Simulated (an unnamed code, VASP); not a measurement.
# TaSnO in VASP and in the unnamed code

File INCAR:

```
ALGO = Normal ; EDIFF = 1E-7
EDIFFG = -0.08 ; ENCUT = 600
GGA = PE ; IBRION = 2
ISIF = 3 ; ISMEAR = 0
LASPH = True ; LCHARG = False
LREAL = False ; LWAVE = False
NELM = 60 ; NSW = 36
PREC = Accurate ; SIGMA = 0.2
```

KPOINTS

```
k-points
0
Gamma
  6 6 5
```

File POSCAR:

```
TaSnO
1.0
    3.4858572300      0.0000000000      0.0000000000
    0.0000000000      3.4858572300      0.0000000000
    0.0000000000      0.0000000000      4.4666886100
Ta Sn O
1 1 1
Direct
    0.0000000000      0.0000000000      0.0634761900
    0.5000000000      0.5000000000      0.4083447100
    0.0000000000      0.0000000000      0.6977691900
```

Input for the unnamed code:

```yaml
crystal:
  lattice:
    - [3.48585723, 0.0, 0.0]
    - [0.0, 3.48585723, 0.0]
    - [0.0, 0.0, 4.46668861]
  atoms:
    - { symbol: Ta, position: [0.0, 0.0, 0.06347619] }
    - { symbol: Sn, position: [0.5, 0.5, 0.40834471] }
    - { symbol: O, position: [0.0, 0.0, 0.69776919] }
basis:
  ecutwfc: 420
kpoints:
  mp_grid: { grid: [6, 6, 5] }
hamiltonian:
  xc: pbe
scf:
  occupations: { method: gaussian, width: 0.2 }
  lower_state_search: "off"
output:
  forces: true
  stress: true
  eigenvalues: true
relax:
  adjacent_minimum: "off"
  f_tol: 0.08
  max_steps: 16
  cell: { stress_tol: 0.8 }
```

Alike in both runs: task relaxation of cell and atoms; functional PBE; k mesh 6 × 6 × 5; occupations gaussian, width 0.2 eV; no spin polarisation.

```csv
,VASP,unnamed code
version,VASP 6.6.1,unnamed code
potentials or method,"VASP PAW PBE potentials, release 64 (Ta_pv, Sn_d, O)","scalar-relativistic, plane waves, PAW"
plane-wave cutoff (eV),600,420
valence electrons in the cell,31,33
```

|  | VASP | unnamed code | unnamed code less VASP |
| --- | --- | --- | --- |
| gap on the k mesh at the Fermi level, each at its own relaxed structure (eV) | none | none | - |
| relaxed volume (Å³/atom) | 21.10 | 21.29 | +0.186 |
| relaxed length of the cell vector where the two differ most in proportion (Å) | 4.048 | 4.071 | +0.0233 |

A gap of «none» marks a metal or a gap that the smearing closes. VASP's potentials hold 31 valence electrons a cell and the unnamed code's 33, so a difference there can come from the potentials and not from the codes.

Spin-orbit coupling is off throughout. Noted on VASP's run: the volume moved by over 15 %.

Run times:

|  | VASP | unnamed code |
| --- | --- | --- |
| wall time | not given | 42 s |
| run on | 1 core | 1 thread |
| processor | Intel Xeon Platinum 8375C (Ice Lake) | Arm Neoverse V2 |
| launch command | `mpirun -np 1 vasp_std > vasp.out` | `dft run input.yaml --threads 1 --pin off --max-ram 2560MiB --backend cpu --events-out ev --progress --plain --runs-dir out` |

Each time is that of a single run on a host shared with other jobs, which can slow it. The unnamed code's time covers its whole relaxation, of 12 steps. The unnamed code was a development build.
